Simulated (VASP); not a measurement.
A run of VASP 6.6.1:

Contents of POSCAR:

```
AlCu3
1.0
    0.0000000000      2.8906715113      2.8906715113
    2.8906715113      0.0000000000      2.8906715113
    2.8906715113      2.8906715113      0.0000000000
Al Cu
1 3
Direct
    0.0000000000      0.0000000000      0.0000000000
    0.5000000000      0.5000000000      0.5000000000
    0.2500000000      0.2500000000      0.2500000000
    0.7500000000      0.7500000000      0.7500000000
```

INCAR.step1

```
PREC = Accurate
ENCUT = 520
ISMEAR = 0
SIGMA = 0.15
LREAL = F
LASPH = T
NELM = 100
NBANDS = 26
GGA = PE
ALGO = Normal
EDIFF = 1E-4
LWAVE = T
LCHARG = F
```

File INCAR.step2:

```
PREC = Accurate
ENCUT = 520
EDIFF = 1E-6
ISMEAR = 0
SIGMA = 0.15
LREAL = F
LASPH = T
NELM = 100
ALGO = Normal
ISIF = 2
LWAVE = F
LCHARG = T
METAGGA = R2SCAN
LMIXTAU = T
LELF = T
LVHAR = T
NBANDS = 26
ISTART = 1
```

Contents of KPOINTS:

```
Automatic mesh
0
Gamma
  14 14 14
```

Potentials or basis: VASP PAW PBE potentials, release 64 (Al, Cu).

Launch:

```sh
$ cat potpaw_PBE.64/Al/POTCAR potpaw_PBE.64/Cu/POTCAR > POTCAR
$ cp INCAR.step1 INCAR
$ mpirun -np 1 vasp_std > vasp.out
$ cp INCAR.step2 INCAR
$ mpirun -np 1 vasp_std > vasp.out
```

Hardware: 1 thread of AMD EPYC 7R13 Processor (Zen 3) (shared host).

Estimate the wall time of this run.

Wall time 9.4 min on 1 thread of AMD EPYC 7R13 Processor (Zen 3) (shared host), peak memory 0.22 GiB. Counts: k points 104.
